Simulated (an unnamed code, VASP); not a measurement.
One calculation of YN, two programs

POSCAR

```
YN
1.0
    0.0000000000      2.6337218759      2.6337218759
    2.6337218759      0.0000000000      2.6337218759
    2.6337218759      2.6337218759      0.0000000000
Y N
1 1
Direct
    0.0000000000      0.0000000000      0.0000000000
    0.2500000000      0.2500000000      0.2500000000
```

File INCAR.step1:

```
PREC = Accurate
ENCUT = 660
ISMEAR = 0
SIGMA = 0.01
LREAL = F
LASPH = T
NELM = 120
NBANDS = 15
GGA = PE
ALGO = Normal
EDIFF = 1E-5
LWAVE = T
LCHARG = F
GGA_COMPAT = F
```

INCAR.step2

```
PREC = Accurate
ENCUT = 660
EDIFF = 1E-6
ISMEAR = 0
SIGMA = 0.01
LREAL = F
LASPH = T
NELM = 120
ALGO = Normal
ISIF = 2
LWAVE = F
LCHARG = F
METAGGA = R2SCAN
LMIXTAU = T
NBANDS = 15
ISTART = 1
GGA_COMPAT = F
```

Contents of KPOINTS:

```
regular mesh
0
Gamma
  8 8 8
```

Input for the unnamed code:

```yaml
crystal:
  lattice:
    - [0.0, 2.6337218759, 2.6337218759]
    - [2.6337218759, 0.0, 2.6337218759]
    - [2.6337218759, 2.6337218759, 0.0]
  atoms:
    - { symbol: "Y", position: [0.0, 0.0, 0.0] }
    - { symbol: "N", position: [0.25, 0.25, 0.25] }
kpoints:
  mp_grid: { grid: [8, 8, 8] }
hamiltonian:
  xc: r2scan
scf:
  occupations: { method: fixed }
output:
  optics:
    e_range: [0, 15]
    de: 0.2
    sigma: 0.25
    scissors: 1.5
    scheme: fermi_dirac
    bands: scf
  write_density: true
  write_potential: true
  elf: true
  volumetric_format: npy
```

Alike in both runs: task single point; functional r2SCAN; k mesh 8 × 8 × 8; no spin polarisation.

|  | VASP | unnamed code |
| --- | --- | --- |
| version | VASP 6.6.1 | unnamed code |
| potentials or method | VASP PAW PBE potentials, release 64 (Y_sv, N) | plane waves, PAW |
| plane-wave cutoff (eV) | 660 | 500 |
| occupations | gaussian, width 0.01 eV | fixed |
| valence electrons in the cell | 16 | 16 |

VASP gave:

```
gap on the k mesh at the Fermi level (eV) : 2.52
```

Q: Estimate the unnamed code's values.

A: gap on the k mesh at the Fermi level (eV): 2.51.

VASP's potentials were made for PBE, not for r2SCAN.

Time and hardware:

- unnamed code: 4.6 s of wall time on 4 threads of an Arm Neoverse V1, started by `dft run input.yaml --threads 4 --pin off --max-ram 3686MiB --backend cpu --events-out ev --progress --plain --runs-dir out`.

Each run was timed once on a shared host, so it is rough. A run may also have computed things that aren't shown. The unnamed code was a development build. These times show the scale of the cost.
